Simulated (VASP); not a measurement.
Input of a VASP 6.6.1 run:

File INCAR:

```
SYSTEM = Cr
PREC = Accurate ; ENCUT = 520
EDIFF = 1E-7 ; ISMEAR = 0
SIGMA = 0.05 ; LREAL = .FALSE.
LASPH = .TRUE. ; NELM = 100
ALGO = Normal ; ISIF = 2
LWAVE = .FALSE. ; LCHARG = .FALSE.
GGA = CA ; NBANDS = 12
```

File KPOINTS:

```
regular mesh
0
G
  22 22 22
  0 0 0
```

The input POSCAR:

```
Cr
1.0
   -1.4125796559      1.4125796559      1.4125796559
    1.4125796559     -1.4125796559      1.4125796559
    1.4125796559      1.4125796559     -1.4125796559
Cr
1
Direct
    0.0000000000      0.0000000000      0.0000000000
```

Potentials or basis: VASP PAW LDA potentials, release 64 (Cr_pv).

The run is started by

```bash
$ cat potpaw_LDA.64/Cr_pv/POTCAR > POTCAR
$ mpirun -np 1 vasp_std > vasp.out
```

Question: Predict the pressure.

Answer: -10.9 GPa.

Question: What does it give for the band gap on the k mesh?

Answer: Zero (band 6 reaches 13.70 eV, above the bottom of band 7 at 10.19 eV).

Caveat: the run has no spin polarisation. Spin polarisation is off, so any magnetic state and its effect on volume and gap are missing.

The LDA single point behind this took 51 s (wall time) on one MPI rank of AMD EPYC 7R43 (Zen 3). The host was shared, so the time is rough.
